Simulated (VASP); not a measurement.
# Be3WN4 (I-42m) in VASP: a series of runs

The runs below take Be3WN4 through single point, with PBE, PBEsol.

All numbers are computed with VASP 6.6.1; they aren't measurements. Logs are shortened: lines on timing, memory, paths and dates and some standing lists are left out, and cuts for length are marked.

**1. The cell of the first run**

Symmetry: I-42m, No. 121, tetragonal system. Conventional cell: a = 4.174 Å, b = 4.174 Å, c = 8.307 Å, α = 90.00°, β = 90.00°, γ = 90.00°. Be (site symmetry -4) has 4 N at 1.78 Å within 2.4 Å. Be (site symmetry -42m) has 4 N at 1.78 Å within 2.4 Å. W (site symmetry -42m) has 4 N at 1.87 Å within 2.5 Å. Within 2.4 Å of N (site symmetry m) lie 3 Be at 1.78 Å and 1 W at 1.87 Å.

**2. Single point, PBE**

File POSCAR:

```
Be3WN4
1.0
   -2.0872396735      2.0872396735      4.1533279657
    2.0872396735     -2.0872396735      4.1533279657
    2.0872396735      2.0872396735     -4.1533279657
Be W N
3 1 4
Direct
    0.2500000000      0.7500000000      0.5000000000
    0.7500000000      0.2500000000      0.5000000000
    0.5000000000      0.5000000000      0.0000000000
    0.0000000000      0.0000000000      0.0000000000
    0.6115153257      0.6115153257      0.4818176673
    0.8703023415      0.3884846743      0.0000000000
    0.3884846743      0.8703023415      0.0000000000
    0.1296976585      0.1296976585      0.5181823327
```

File INCAR.step1:

```
SYSTEM = Be3WN4
PREC = Accurate
ENCUT = 520
EDIFF = 1E-6
ISMEAR = 0
SIGMA = 0.02
LREAL = .FALSE.
LASPH = .TRUE.
NELM = 60
ALGO = Normal
ISIF = 2
LWAVE = .FALSE.
LCHARG = .TRUE.
LMAXMIX = 4
GGA = PE
NBANDS = 30
```

File KPOINTS.step1:

```
Automatic mesh
0
G
  8 8 8
  0 0 0
```

File INCAR.step2:

```
SYSTEM = Be3WN4
PREC = Accurate
ENCUT = 520
EDIFF = 1E-6
ISMEAR = -5
SIGMA = 0.02
LREAL = .FALSE.
LASPH = .TRUE.
NELM = 60
ALGO = Normal
ISIF = 2
LWAVE = .FALSE.
LCHARG = .FALSE.
LMAXMIX = 4
GGA = PE
LORBIT = 10
NEDOS = 2001
ICHARG = 11
```

File KPOINTS.step2:

```
Automatic mesh
0
G
  12 12 12
  0 0 0
```

Potentials or basis: VASP PAW PBE potentials, release 64 (Be, W_sv, N).

Launch:

```bash
cat potpaw_PBE.64/Be/POTCAR potpaw_PBE.64/W_sv/POTCAR potpaw_PBE.64/N/POTCAR > POTCAR
cp INCAR.step1 INCAR
cp KPOINTS.step1 KPOINTS
mpirun -np 1 vasp_std > vasp.out
cp INCAR.step2 INCAR
cp KPOINTS.step2 KPOINTS
mpirun -np 1 vasp_std > vasp.out
```

OUTCAR:

```text
SYSTEM = Be3WN4
   PREC = Accurate
   ENCUT = 520
   EDIFF = 1E-6
   ISMEAR = -5
   LREAL = .FALSE.
   LASPH = .TRUE.
   NELM = 60
   ISIF = 2
   GGA = PE
   LORBIT = 10
   ICHARG = 11

 ion  position               nearest neighbor table
   1  0.250  0.750  0.500-   5 1.78   7 1.78   6 1.78   8 1.78
   2  0.750  0.250  0.500-   5 1.78   6 1.78   7 1.78   8 1.78
   3  0.500  0.500  0.000-   8 1.78   7 1.78   6 1.78   5 1.78
   4  0.000  0.000  0.000-   8 1.87   5 1.87   7 1.87   6 1.87
   5  0.612  0.612  0.482-   3 1.78   2 1.78   1 1.78   4 1.87
   6  0.870  0.388  0.000-   3 1.78   1 1.78   2 1.78   4 1.87
   7  0.388  0.870  0.000-   3 1.78   2 1.78   1 1.78   4 1.87
   8  0.130  0.130  0.518-   3 1.78   2 1.78   1 1.78   4 1.87

  LATTYP: Found a body centered tetragonal cell.
 ALAT       =     4.1744793470
 C/A-ratio  =     1.9898663380

  Lattice vectors:

 A1 = (  -2.0872396735,   2.0872396735,   4.1533279657)
 A2 = (   2.0872396735,  -2.0872396735,   4.1533279657)
 A3 = (   2.0872396735,   2.0872396735,  -4.1533279657)

Analysis of symmetry for initial positions (statically):
=====================================================================
 Subroutine PRICEL returns:
 Original cell was already a primitive cell.

 Routine SETGRP: Setting up the symmetry group for a
 body centered tetragonal supercell.

 Subroutine GETGRP returns: Found  8 space group operations
 (whereof  8 operations were pure point group operations)
 out of a pool of 16 trial point group operations.

The static configuration has the point symmetry D_2d.

Analysis of symmetry for dynamics (positions and initial velocities):
=====================================================================
 Subroutine PRICEL returns:
 Original cell was already a primitive cell.

 Routine SETGRP: Setting up the symmetry group for a
 body centered tetragonal supercell.

 Subroutine GETGRP returns: Found  8 space group operations
 (whereof  8 operations were pure point group operations)
 out of a pool of 16 trial point group operations.

The dynamic configuration has the point symmetry D_2d.

 Subroutine INISYM returns: Found  8 space group operations
 (whereof  8 operations are pure point group operations),
 and found     1 'primitive' translations

----------------------------------------------------------------------------------------

                                     Primitive cell

  volume of cell :      72.3770

[... 120 lines left out ...]
   IMIX   =      4    mixing-type and parameters
     AMIX     =   0.40;   BMIX     =  1.00
     AMIX_MAG =   1.60;   BMIX_MAG =  1.00
  volume/ion in A,a.u.               =       9.05        61.05
  Fermi-wavevector in a.u.,A,eV,Ry     =   1.343470  2.538790 24.557303  1.804911
  Thomas-Fermi vector in A             =   2.471541
   LORBIT       =     10    0 simple, 1 ext, 2 COOP (PROOUT), +10 PAW based schemes
   GGA     = PE    functional components
   LHFCALC =     F    Hartree Fock is set to
   AEXX    =    0.0000 exact exchange contribution
   IVDW    =     0    specifies the selected vdW correction
   LEPSILON=     F    determine dielectric tensor
   LRPA    =     F    only Hartree local field effects (RPA)
 non-spin polarized calculation
 Fermi weights with tetrahedron method with Bloechl corrections
  energy-cutoff  :      520.00
  volume of cell :       72.38
 maximum number of plane-waves:      1975
 NGX is ok and might be reduce to    40

 number of electron      40.0000001 magnetization

 Free energy of the ion-electron system (eV)
  ---------------------------------------------------
  ext. energy  EPLUGINS =         0.00000000
  ---------------------------------------------------
  free energy    TOTEN  =       -64.05006096 eV

  energy without entropy =      -64.05006096  energy(sigma->0) =      -64.05006096

 E-fermi :   4.8452     XC(G=0): -11.3698

 val. band max:        4.8416249308   @ k =  -0.1667   0.2500   0.1667
 cond. band min:       8.0049503205   @ k =   0.5000   0.5000   0.5000
 fundamental gap:      3.1633253897
 Fermi energy:         4.8452074597

 k-point     1 :       0.0000    0.0000    0.0000
  band No.  band energies     occupation
      1     -68.5125      2.00000
      2     -32.8913      2.00000
      3     -32.8913      2.00000
      4     -32.8904      2.00000
      5     -10.0052      2.00000
      6      -7.3940      2.00000
[... 661 lines left out ...]
     24      10.4048      0.00000
     25      11.0850      0.00000

 [... further k-points ...]

------------------------ aborting loop because EDIFF is reached ----------------------------------------

  FORCE on cell =-STRESS in cart. coord.  units (eV):
  Direction    XX          YY          ZZ          XY          YZ          ZX
  --------------------------------------------------------------------------------------
  -------------------------------------------------------------------------------------
  Total        0.4774344      0.4774344      0.4695987      0.0000000     -0.0000000      0.0000000
  in kB       10.5687462     10.5687462     10.3952892      0.0000000     -0.0000000      0.0000000
  external PRESSURE =      10.5109272 kB  Pullay stress =       0.0000000 kB

 VOLUME and BASIS-vectors are now :
 -----------------------------------------------------------------------------
  energy-cutoff  :      520.00
  volume of cell :       72.38
      direct lattice vectors                 reciprocal lattice vectors
    -2.087239674  2.087239674  4.153327966     0.000000000  0.239550832  0.120385388
     2.087239674 -2.087239674  4.153327966     0.239550832  0.000000000  0.120385388
     2.087239674  2.087239674 -4.153327966     0.239550832  0.239550832  0.000000000

 POSITION                                       TOTAL-FORCE (eV/Angst)
 -----------------------------------------------------------------------------------
      2.08724      0.00000      2.07666         0.000000     -0.000000      0.000000
      0.00000      2.08724      2.07666         0.000000     -0.000000      0.000000
      0.00000      0.00000      4.15333         0.000000     -0.000000      0.000000
      0.00000      0.00000      0.00000         0.000000     -0.000000      0.000000
      1.00567      1.00567      3.07850        -0.090731     -0.090731     -0.090381
     -1.00567      1.00567      5.22816         0.090731     -0.090731      0.090381
      1.00567     -1.00567      5.22816        -0.090731      0.090731      0.090381
      1.08157      1.08157     -1.07483         0.090731      0.090731     -0.090381
 -----------------------------------------------------------------------------------
    total drift:                               -0.000738     -0.000738      0.000743

  FREE ENERGIE OF THE ION-ELECTRON SYSTEM (eV)
  ---------------------------------------------------
  free  energy   TOTEN  =       -64.0500609628 eV

  energy  without entropy=      -64.0500609628  energy(sigma->0) =      -64.05006096

 total charge

# of ion       s       p       d       tot
------------------------------------------
    1        0.394   0.711   0.000   1.104
    2        0.394   0.711   0.000   1.104
    3        0.394   0.716   0.000   1.110
    4        2.497   6.447   3.464  12.407
    5        1.247   2.571   0.000   3.818
    6        1.247   2.571   0.000   3.818
    7        1.247   2.571   0.000   3.818
    8        1.247   2.571   0.000   3.818
--------------------------------------------------
tot          8.667  18.870   3.464  31.000
```

It took 17 min on 1 thread of Intel Xeon 8259CL, shared host; peak memory 0.41 GiB.

What came out:

```yaml
Valence_electrons_inside_the_program's_atomic_spheres: Be 1.10, 1.11 (each value once); W 12.41; N 3.82
```

Levels at points of the mesh, in eV from the valence-band top:
```tsv
k point	band 18	band 19	band 20	band 21	band 22	band 23
(0.00, 0.00, 0.00)	-1.22	-0.71	-0.71	3.54	3.84	4.32
(0.50, 0.00, 0.00)	-1.07	-0.47	-0.28	3.56	3.97	4.76
(0.50, 0.50, 0.00)	-1.03	-0.28	-0.17	3.37	3.97	5.65
(0.50, 0.50, 0.50)	-1.03	-0.19	-0.19	3.16	3.48	4.28
```

Caveat: spin-orbit coupling is left out, which moves the levels of the heavy elements.

**3. Single point, PBEsol**

POSCAR is that of step 2.

File INCAR.step1:

```
SYSTEM = Be3WN4
ALGO = Normal ; EDIFF = 1E-7
ENCUT = 520 ; GGA = PS
ISIF = 2 ; ISMEAR = 0
LASPH = .True. ; LCHARG = .True.
LMAXMIX = 4 ; LREAL = .False.
LWAVE = .False. ; NBANDS = 30
NELM = 60 ; PREC = Accurate
SIGMA = 0.02
```

File KPOINTS.step1:

```
k-points
0
Gamma
  8 8 8
  0 0 0
```

File INCAR.step2:

```
SYSTEM = Be3WN4
ALGO = Normal ; EDIFF = 1E-7
ENCUT = 520 ; GGA = PS
ICHARG = 11 ; ISIF = 2
ISMEAR = -5 ; LASPH = .True.
LCHARG = .False. ; LMAXMIX = 4
LORBIT = 11 ; LREAL = .False.
LWAVE = .False. ; NBANDS = 30
NEDOS = 1001 ; NELM = 60
PREC = Accurate ; SIGMA = 0.02
```

File KPOINTS.step2:

```
k-points
0
Gamma
  12 12 12
  0 0 0
```

Potentials or basis: VASP PAW PBE potentials, release 64 (Be, W_sv, N).

Launch:

```bash
cat potpaw_PBE.64/Be/POTCAR potpaw_PBE.64/W_sv/POTCAR potpaw_PBE.64/N/POTCAR > POTCAR
cp INCAR.step1 INCAR
cp KPOINTS.step1 KPOINTS
mpirun -np 1 vasp_std > vasp.out
cp INCAR.step2 INCAR
cp KPOINTS.step2 KPOINTS
mpirun -np 1 vasp_std > vasp.out
```

OUTCAR:

```text
SYSTEM = Be3WN4
   EDIFF = 1E-7
   ENCUT = 520
   GGA = PS
   ICHARG = 11
   ISIF = 2
   ISMEAR = -5
   LASPH = .True.
   LORBIT = 11
   LREAL = .False.
   NELM = 60
   PREC = Accurate

 ion  position               nearest neighbor table
   1  0.250  0.750  0.500-   5 1.78   7 1.78   6 1.78   8 1.78
   2  0.750  0.250  0.500-   5 1.78   6 1.78   7 1.78   8 1.78
   3  0.500  0.500  0.000-   8 1.78   7 1.78   6 1.78   5 1.78
   4  0.000  0.000  0.000-   8 1.87   5 1.87   7 1.87   6 1.87
   5  0.612  0.612  0.482-   3 1.78   2 1.78   1 1.78   4 1.87
   6  0.870  0.388  0.000-   3 1.78   1 1.78   2 1.78   4 1.87
   7  0.388  0.870  0.000-   3 1.78   2 1.78   1 1.78   4 1.87
   8  0.130  0.130  0.518-   3 1.78   2 1.78   1 1.78   4 1.87

  LATTYP: Found a body centered tetragonal cell.
 ALAT       =     4.1744793470
 C/A-ratio  =     1.9898663380

  Lattice vectors:

 A1 = (  -2.0872396735,   2.0872396735,   4.1533279657)
 A2 = (   2.0872396735,  -2.0872396735,   4.1533279657)
 A3 = (   2.0872396735,   2.0872396735,  -4.1533279657)

Analysis of symmetry for initial positions (statically):
=====================================================================
 Subroutine PRICEL returns:
 Original cell was already a primitive cell.

 Routine SETGRP: Setting up the symmetry group for a
 body centered tetragonal supercell.

 Subroutine GETGRP returns: Found  8 space group operations
 (whereof  8 operations were pure point group operations)
 out of a pool of 16 trial point group operations.

The static configuration has the point symmetry D_2d.

Analysis of symmetry for dynamics (positions and initial velocities):
=====================================================================
 Subroutine PRICEL returns:
 Original cell was already a primitive cell.

 Routine SETGRP: Setting up the symmetry group for a
 body centered tetragonal supercell.

 Subroutine GETGRP returns: Found  8 space group operations
 (whereof  8 operations were pure point group operations)
 out of a pool of 16 trial point group operations.

The dynamic configuration has the point symmetry D_2d.

 Subroutine INISYM returns: Found  8 space group operations
 (whereof  8 operations are pure point group operations),
 and found     1 'primitive' translations

----------------------------------------------------------------------------------------

                                     Primitive cell

  volume of cell :      72.3770

  direct lattice vectors                    reciprocal lattice vectors
    -2.087239674  2.087239674  4.153327966     0.000000000  0.239550832  0.120385388
     2.087239674 -2.087239674  4.153327966     0.239550832  0.000000000  0.120385388
     2.087239674  2.087239674 -4.153327966     0.239550832  0.239550832  0.000000000

  length of vectors
     5.095416774  5.095416774  5.095416774     0.268099315  0.268099315  0.338776035

  position of ions in fractional coordinates (direct lattice)
     0.250000000  0.750000000  0.500000000
     0.750000000  0.250000000  0.500000000
     0.500000000  0.500000000  0.000000000
     0.000000000  0.000000000  0.000000000
     0.611515326  0.611515326  0.481817667
     0.870302342  0.388484674  0.000000000
     0.388484674  0.870302342  0.000000000
     0.129697658  0.129697658  0.518182333
[... 75 lines left out ...]
 SYSTEM =  Be3WN4
   PREC   = accura    normal or accurate (medium, high low for compatibility)
   ISTART =      0    job   : 0-new  1-cont  2-samecut
   ICHARG =     11    charge: 1-file 2-atom 10-const
   ISPIN  =      1    spin polarized calculation?
   LNONCOLLINEAR =      F non collinear calculations
   LSORBIT =      F    spin-orbit coupling
   LASPH  =      T    aspherical Exc in radial PAW
   ENCUT  =  520.0 eV  38.22 Ry    6.18 a.u.   9.47  9.47  9.47*2*pi/ulx,y,z
   NELM   =     60;   NELMIN=  2; NELMDL=  0     # of ELM steps
   EDIFF  = 0.1E-06   stopping-criterion for ELM
   LREAL  =      F    real-space projection
   EDIFFG = 0.1E-05   stopping-criterion for IOM
   NSW    =      0    number of steps for IOM
   IBRION =     -1    ionic relax: 0-MD 1-quasi-New 2-CG
   NFREE  =      0    steps in history (QN), initial steepest desc. (CG)
   ISIF   =      2    stress and relaxation
   ISYM   =      2    0-nonsym 1-usesym 2-fastsym
   POTIM  = 0.5000    time-step for ionic-motion
   TEBEG  =    0.0;   TEEND  =   0.0 temperature during run
   PSTRESS=    0.0 pullay stress
   NELECT =      40.0000    total number of electrons
   NUPDOWN=      -1.0000    fix difference up-down
   EMIN   =  10.00;   EMAX   =-10.00  energy-range for DOS
   EFERMI =   0.00;   METHOD = LEGACY
   ISMEAR =    -5;   SIGMA  =   0.02  broadening in eV -4-tet -1-fermi 0-gaus
   EFERMI_NEDOS =   21; number of points for ismear=-14 and -15
   IALGO  =     38    algorithm
   IMIX   =      4    mixing-type and parameters
     AMIX     =   0.40;   BMIX     =  1.00
     AMIX_MAG =   1.60;   BMIX_MAG =  1.00
  volume/ion in A,a.u.               =       9.05        61.05
  Fermi-wavevector in a.u.,A,eV,Ry     =   1.343470  2.538790 24.557303  1.804911
  Thomas-Fermi vector in A             =   2.471541
   LORBIT       =     11    0 simple, 1 ext, 2 COOP (PROOUT), +10 PAW based schemes
   GGA     = PS    functional components
   LHFCALC =     F    Hartree Fock is set to
   AEXX    =    0.0000 exact exchange contribution
   IVDW    =     0    specifies the selected vdW correction
   LEPSILON=     F    determine dielectric tensor
   LRPA    =     F    only Hartree local field effects (RPA)
 non-spin polarized calculation
 Fermi weights with tetrahedron method with Bloechl corrections
  energy-cutoff  :      520.00
  volume of cell :       72.38
 maximum number of plane-waves:      1975
 NGX is ok and might be reduce to    40

 number of electron      40.0000001 magnetization

 Free energy of the ion-electron system (eV)
  ---------------------------------------------------
  ext. energy  EPLUGINS =         0.00000000
  ---------------------------------------------------
  free energy    TOTEN  =       -67.19072491 eV

  energy without entropy =      -67.19072491  energy(sigma->0) =      -67.19072491

 E-fermi :   4.7864     XC(G=0): -11.5621

 val. band max:        4.7422932887   @ k =  -0.1667   0.2500   0.1667
 cond. band min:       7.8524229067   @ k =   0.5000   0.5000   0.5000
 fundamental gap:      3.1101296179
 Fermi energy:         4.7863778677

 k-point     1 :       0.0000    0.0000    0.0000
  band No.  band energies     occupation
      1     -68.5605      2.00000
      2     -32.9501      2.00000
      3     -32.9501      2.00000
      4     -32.9491      2.00000
      5     -10.0831      2.00000
      6      -7.4216      2.00000
[... 781 lines left out ...]
     29      15.8105      0.00000
     30      16.5167      0.00000

 [... further k-points ...]

------------------------ aborting loop because EDIFF is reached ----------------------------------------

  FORCE on cell =-STRESS in cart. coord.  units (eV):
  Direction    XX          YY          ZZ          XY          YZ          ZX
  --------------------------------------------------------------------------------------
  -------------------------------------------------------------------------------------
  Total       -1.5711092     -1.5711092     -1.5733299      0.0000000     -0.0000000      0.0000000
  in kB      -34.7789202    -34.7789202    -34.8280795      0.0000000     -0.0000000      0.0000000
  external PRESSURE =     -34.7953066 kB  Pullay stress =       0.0000000 kB

 VOLUME and BASIS-vectors are now :
 -----------------------------------------------------------------------------
  energy-cutoff  :      520.00
  volume of cell :       72.38
      direct lattice vectors                 reciprocal lattice vectors
    -2.087239674  2.087239674  4.153327966     0.000000000  0.239550832  0.120385388
     2.087239674 -2.087239674  4.153327966     0.239550832  0.000000000  0.120385388
     2.087239674  2.087239674 -4.153327966     0.239550832  0.239550832  0.000000000

 POSITION                                       TOTAL-FORCE (eV/Angst)
 -----------------------------------------------------------------------------------
      2.08724      0.00000      2.07666        -0.000000     -0.000000      0.000000
      0.00000      2.08724      2.07666        -0.000000      0.000000      0.000000
      0.00000      0.00000      4.15333        -0.000000     -0.000000      0.000000
      0.00000      0.00000      0.00000        -0.000000      0.000000      0.000000
      1.00567      1.00567      3.07850         0.038924      0.038924      0.033258
     -1.00567      1.00567      5.22816        -0.038924      0.038924     -0.033258
      1.00567     -1.00567      5.22816         0.038924     -0.038924     -0.033258
      1.08157      1.08157     -1.07483        -0.038924     -0.038924      0.033258
 -----------------------------------------------------------------------------------
    total drift:                               -0.000738     -0.000738      0.000743

  FREE ENERGIE OF THE ION-ELECTRON SYSTEM (eV)
  ---------------------------------------------------
  free  energy   TOTEN  =       -67.1907249131 eV

  energy  without entropy=      -67.1907249131  energy(sigma->0) =      -67.19072491

 total charge

# of ion       s       p       d       tot
------------------------------------------
    1        0.394   0.720   0.000   1.114
    2        0.394   0.720   0.000   1.114
    3        0.395   0.725   0.000   1.120
    4        2.499   6.450   3.480  12.429
    5        1.241   2.557   0.000   3.798
    6        1.241   2.557   0.000   3.798
    7        1.241   2.557   0.000   3.798
    8        1.241   2.557   0.000   3.798
--------------------------------------------------
tot          8.646  18.842   3.480  30.968
```

Wall time 18 min (1 thread of Intel Xeon 8259CL, shared host); peak memory 0.42 GiB.

What came out:

- Valence electrons inside the program's atomic spheres: Be 1.11, 1.12 (each value once); W 12.43; N 3.80

Levels at points of the mesh, in eV from the valence-band top:
```csv
k point,band 16,band 17,band 18,band 19,band 20,band 21,band 22,band 23,band 24,band 25
"(0.00, 0.00, 0.00)",-1.94,-1.94,-1.25,-0.73,-0.73,3.51,3.74,4.29,5.17,5.17
"(0.50, 0.00, 0.00)",-1.90,-1.39,-1.09,-0.48,-0.29,3.51,3.93,4.71,5.41,5.98
"(0.50, 0.50, 0.00)",-1.71,-1.71,-1.03,-0.28,-0.17,3.32,3.94,5.60,6.49,6.99
"(0.50, 0.50, 0.50)",-1.60,-1.60,-1.04,-0.20,-0.20,3.11,3.44,4.19,4.19,6.23
```

Caveat: the PAW data sets were made with another functional, which shifts forces and pressure a little; spin-orbit coupling is left out, which moves the levels of the heavy elements.
